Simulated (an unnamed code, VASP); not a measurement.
As: VASP beside the unnamed code

INCAR

```
PREC = Accurate
ENCUT = 600
EDIFF = 1E-6
ISMEAR = 0
SIGMA = 0.1
LREAL = False
LASPH = True
NELM = 100
ALGO = Normal
ISIF = 3
LWAVE = False
LCHARG = False
GGA = PS
IBRION = 2
NSW = 90
EDIFFG = -0.04
```

File KPOINTS:

```
Automatic mesh
0
Gamma
  6 6 4
```

The input POSCAR:

```
As
1.0
    3.1304444090      0.0000000000      0.0000000000
   -1.5652222045      2.7110443833      0.0000000000
    0.0000000000      0.0000000000      5.0808770626
As
2
Direct
    0.3333333333      0.6666666667      0.2500000000
    0.6666666667      0.3333333333      0.7500000000
```

Input for the unnamed code:

```yaml
crystal:
  lattice:
    - [3.130444409, 0.0, 0.0]
    - [-1.5652222045, 2.7110443833, 0.0]
    - [0.0, 0.0, 5.0808770626]
  atoms:
    - { symbol: As, position: [0.3333333333, 0.6666666667, 0.25] }
    - { symbol: As, position: [0.6666666667, 0.3333333333, 0.75] }
basis:
  ecutwfc: 420
kpoints:
  mp_grid: { grid: [6, 6, 4] }
hamiltonian:
  xc: pbesol
scf:
  occupations: { method: gaussian, width: 0.1 }
  lower_state_search: "off"
output:
  forces: true
  stress: true
  eigenvalues: true
relax:
  adjacent_minimum: "off"
  f_tol: 0.04
  max_steps: 70
  cell: { stress_tol: 0.4 }
```

Alike in both runs: task relaxation of cell and atoms; functional PBEsol; k mesh 6 × 6 × 4; occupations gaussian, width 0.1 eV; no spin polarisation.

|  | VASP | unnamed code |
| --- | --- | --- |
| version | VASP 6.6.1 | unnamed code |
| potentials or method | VASP PAW PBE potentials, release 64 (As), cutoff 600 eV | scalar-relativistic, plane waves, PAW |
| valence electrons in the cell | 10 | 30 |

The unnamed code gave:

* gap on the k mesh at the Fermi level, each at its own relaxed structure (eV): none
* relaxed volume (Å³/atom): 18.30
* relaxed cell length with the largest relative difference (Å): 4.948

Question: Estimate VASP's values.

Answer: gap on the k mesh at the Fermi level, each at its own relaxed structure (eV): none; relaxed volume (Å³/atom): 18.30; relaxed cell length with the largest relative difference (Å): 4.949.

VASP's potentials were made for PBE, not for PBEsol. A gap of «none» marks a metal or a gap that the smearing closes. VASP's potentials hold 10 valence electrons a cell and the unnamed code's 30, so a difference there can come from the potentials and not from the codes.

The k mesh is coarse, so the values compare programs but aren't converged. Noted on VASP's run: the volume moved by over 15 %.
